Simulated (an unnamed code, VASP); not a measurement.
## TiSi2 in VASP and in the unnamed code

```
Ti Si
1.0
     1.82187   -6.38269    0.00000
     1.82187    6.38269    0.00000
     0.00000    0.00000    3.68382
Ti Si
2 4
Direct
  0.89751 0.10249 0.75000
  0.10249 0.89751 0.25000
  0.55998 0.44002 0.75000
  0.44002 0.55998 0.25000
  0.24972 0.75028 0.75000
  0.75028 0.24972 0.25000
```

Change from the starting cell: volume 14.279 Å^3 an atom, stretch along b over the lengths across it, relative to the relaxed cell 0.9230.

Alike in both runs: task single point; functional PBEsol; k mesh 14 × 14 × 12; occupations gaussian, width 0.15 eV; no spin polarisation.

|  | VASP | unnamed code |
| --- | --- | --- |
| version | VASP 6.6.1 | unnamed code |
| potentials or method | VASP PAW PBE potentials, release 64 (Ti_sv, Si) | scalar-relativistic, plane waves, PAW |
| plane-wave cutoff (eV) | 520 | 520 |
| valence electrons in the cell | 40 | 40 |

VASP gave:

| Quantity | Value |
| --- | --- |
| gap on the k mesh at the Fermi level (eV) | none |
| pressure (GPa) | -4.1 |
| traceless stress, the component that is largest in VASP (GPa) | 11.94 |
| rms of the force components (eV/Å) | 0.208 |

Question: What did the unnamed code give for the same quantities?

Answer: gap on the k mesh at the Fermi level (eV): none; pressure (GPa): -4.3; traceless stress, the component that is largest in VASP (GPa): 11.96; rms of the force components (eV/Å): 0.207.

VASP's potentials were made for PBE, not for PBEsol, and the unnamed code warns of the same on its side. Atom by atom the forces differ by 0.001 eV/Å (rms over components). A gap of «none» marks a metal or a gap that the smearing closes.

Run times:

|  | VASP | unnamed code |
| --- | --- | --- |
| wall time | not given | 33 s |
| run on | 1 core | 4 threads |
| processor | Intel Xeon 8259CL | Arm Neoverse N1 |
| launch command | `mpirun -np 1 vasp_std > vasp.out` | `dft run input.yaml --threads 4 --pin off --max-ram 8192MiB --backend cpu --events-out ev --progress --plain --runs-dir out` |

Each run was timed once on a shared host, so it is rough. A time includes anything else that the run computed. The unnamed code was a development build.
